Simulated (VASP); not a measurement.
Be:

```
Be
1.0
     1.18965   -2.06053    0.00000
     1.18965    2.06053    0.00000
     0.00000    0.00000    3.84387
Be
2
Direct
  0.33333 0.66667 0.25000
  0.66667 0.33333 0.75000
```

| Quantity | Value |
| --- | --- |
| Program | VASP 6.6.1 |
| Task | relaxation of cell and atoms |
| Functional | PBE |
| Potentials or basis | VASP PAW PBE potentials, release 64 (Be) |
| Cutoff | 600 eV |
| k mesh | 8 × 8 × 5 |
| Occupations | fermi-dirac, width 0.1 eV |
| Spin | no spin polarisation |

At the start: pressure -15.7 GPa; volume 9.42 Å³/atom.

Problem. How do energy, volume and symmetry change on relaxing?

Solution. Over 8 steps the energy falls by 84.7 meV/atom and the volume is 7.91 Å³/atom (-16.0 %); space group P6_3/mmc (No. 194, to 0.1 Å) before and after.

The path:
```
step  energy change (eV)  largest force (eV/Å)  pressure (GPa)  volume (Å³)
   1              0.0000                0.0000          -15.68        18.84
   2             -0.1589                0.0000           -4.30        16.44
   3             -0.1674                0.0000           -0.34        15.87
   4             -0.1675                0.0000            0.08        15.81
   5             -0.1690                0.0000            0.17        15.80
   6             -0.1693                0.0000            0.28        15.78
   7             -0.1693                0.0000            0.29        15.78
   8             -0.1693                0.0000           -0.01        15.82
```

Final structure:
```xyz
2
Lattice="1.1284 -1.9545 0.0000 1.1284 1.9545 0.0000 0.0000 0.0000 3.5872" Properties=species:S:1:pos:R:3 pbc="T T T"
Be    1.1284    0.6515    0.8968
Be    1.1284   -0.6515    2.6904
```

Caveat: the k points lie up to 0.40 Å⁻¹ apart in the final cell; the volume moved by over 15 % at a fixed basis, so the end points are rough.

Run time: the PBE cell relaxation behind this (2 atoms in its input) took 17 s of wall time on one MPI rank of Intel Xeon 8481C. Command: `mpirun -np 1 vasp_std > vasp.out`. The host was shared with other jobs.
